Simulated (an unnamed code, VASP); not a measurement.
## One calculation of MgSe, two programs

POSCAR

```
MgSe
1.0
    0.0000000000      3.0029835625      3.0029835625
    3.0029835625      0.0000000000      3.0029835625
    3.0029835625      3.0029835625      0.0000000000
Mg Se
1 1
Direct
    0.0000000000      0.0000000000      0.0000000000
    0.2500000000      0.2500000000      0.2500000000
```

The input INCAR.step1:

```
PREC = Accurate
ENCUT = 660
ISMEAR = 0
SIGMA = 0.01
LREAL = F
LASPH = T
NELM = 120
NBANDS = 11
GGA = PE
ALGO = Normal
EDIFF = 1E-5
LWAVE = T
LCHARG = F
GGA_COMPAT = F
```

The input INCAR.step2:

```
PREC = Accurate
ENCUT = 660
EDIFF = 1E-6
ISMEAR = 0
SIGMA = 0.01
LREAL = F
LASPH = T
NELM = 120
ALGO = Normal
ISIF = 2
LWAVE = F
LCHARG = F
METAGGA = R2SCAN
LMIXTAU = T
NBANDS = 11
ISTART = 1
GGA_COMPAT = F
```

File KPOINTS:

```
Automatic mesh
0
Gamma
  6 6 6
```

Input for the unnamed code:

```yaml
crystal:
  lattice:
    - [0.0, 3.0029835625, 3.0029835625]
    - [3.0029835625, 0.0, 3.0029835625]
    - [3.0029835625, 3.0029835625, 0.0]
  atoms:
    - { symbol: Mg, position: [0.0, 0.0, 0.0] }
    - { symbol: Se, position: [0.25, 0.25, 0.25] }
kpoints:
  mp_grid: { grid: [6, 6, 6] }
hamiltonian:
  xc: r2scan
scf:
  occupations: { method: fixed }
  n_extra_bands: 4
output:
  forces: true
  stress: true
  eigenvalues: true
```

Alike in both runs: task single point; functional r2SCAN; k mesh 6 × 6 × 6; no spin polarisation.

```csv
,VASP,unnamed code
version,VASP 6.6.1,unnamed code
potentials or method,"VASP PAW PBE potentials, release 64 (Mg, Se)","plane waves, PAW"
plane-wave cutoff (eV),660,500
occupations,"gaussian, width 0.01 eV",fixed
valence electrons in the cell,8,26
```

VASP gave:

- gap on the k mesh at the Fermi level (eV): 3.18
- pressure (GPa): -1.6

Which values does the unnamed code return?

gap on the k mesh at the Fermi level (eV): 3.20; pressure (GPa): -1.4.

VASP's potentials were made for PBE, not for r2SCAN. VASP's potentials hold 8 valence electrons a cell and the unnamed code's 26, so a difference there can come from the potentials and not from the codes.

Time and hardware:

- unnamed code: 2.3 s of wall time on 2 threads of an Arm Neoverse V1, started by `dft run input.yaml --threads 2 --pin off --max-ram 2764MiB --backend cpu --events-out ev --progress --plain --runs-dir out`.

Each time is that of a single run on a host shared with other jobs, which can slow it. A run may also have computed things that aren't shown. The unnamed code was a development build.
